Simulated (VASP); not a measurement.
A run of VASP 6.6.1:

The input INCAR:

```
SYSTEM = Cu
PREC = Accurate
ENCUT = 520
EDIFF = 1E-6
ISMEAR = 1
SIGMA = 0.1
LREAL = .False.
LASPH = .True.
NELM = 120
ALGO = Normal
ISIF = 2
LWAVE = .False.
LCHARG = .True.
LDIPOL = .True.
IDIPOL = 3
DIPOL = 0.5 0.5 0.432
GGA = PS
IVDW = 12
LELF = .True.
LVHAR = .True.
LVACPOTAV = .True.
NBANDS = 24
GGA_COMPAT = .False.
NELMDL = -8
```

KPOINTS

```
Automatic mesh
0
Gamma
  15 15 1
  0 0 0
```

The input POSCAR:

```
Cu
1.0
    2.4583702521      0.0000000000      0.0000000000
   -1.2291851261      2.1290110902      0.0000000000
    0.0000000000      0.0000000000     20.9526120471
Cu
3
Direct
    0.0000000000      0.0000000000      0.3340872243
    0.6666666667      0.3333333333      0.4317407015
    0.3333333333      0.6666666667      0.5289396335
```

Potentials or basis: VASP PAW PBE potentials, release 64 (Cu).

Run with:

```bash
$ cat potpaw_PBE.64/Cu/POTCAR > POTCAR
$ mpirun -np 1 vasp_std > vasp.out
```

Hardware: 1 thread of Intel Xeon 8481C (shared host).

Question: Estimate the wall time of this run.

Answer: Run time: 2.6 min on 1 thread of Intel Xeon 8481C, on a shared host, peak memory 0.25 GiB. Counts: scf iterations 27, k points 27.
